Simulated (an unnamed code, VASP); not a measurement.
**Si: VASP beside the unnamed code**

```xyz
8
Lattice="-3.3831 3.3831 3.3831 3.3831 -3.3831 3.3831 3.3831 3.3831 -3.3831" Properties=species:S:1:pos:R:3 pbc="T T T"
Si    0.6781    0.6781    0.6781
Si   -0.6781    2.7050    0.6781
Si    0.6781   -0.6781    2.7050
Si    2.7050    0.6781   -0.6781
Si    2.7050    2.7050    2.7050
Si    0.6781    4.0612   -0.6781
Si   -0.6781    0.6781    4.0612
Si    4.0612   -0.6781    0.6781
```

Change from the starting cell: volume scaled by 1.06, ions relaxed.

Alike in both runs: functional PBE; k mesh 10 × 10 × 10; occupations fermi-dirac, width 0.05 eV; no spin polarisation.

The unnamed code relaxed the structure, and its values are those at the end. VASP's run is a single point on that final structure, the one shown.

|  | VASP | unnamed code |
| --- | --- | --- |
| version | VASP 6.6.1 | unnamed code |
| potentials or method | VASP PAW PBE potentials, release 64 (Si) | plane-wave PAW, scalar-relativistic |
| plane-wave cutoff (eV) | 520 | 420 |
| valence electrons in the cell | 32 | 32 |

VASP gave:

```
pressure (GPa)                     : -3.7
rms of the force components (eV/Å) : 0.003
```

**Question.** Estimate the unnamed code's values.

**Answer.** Pressure (GPa): -3.6; rms of the force components (eV/Å): 0.004.

With one functional, cell and mesh, what is left measures potentials, basis and numerics. The unnamed code's warnings: stress scf threshold loose.

Run times:

- unnamed code: 19 s of wall time on 1 thread of an Intel Xeon 6975P-C (Granite Rapids), started by `dft run input.yaml --threads 1 --pin off --max-ram 3072MiB --backend cpu --events-out ev --progress --plain --runs-dir out`.

Each run was timed once on a shared host, so it is rough. The unnamed code's time covers its whole relaxation, of 3 steps. The unnamed code was a development build. These times show the scale of the cost.
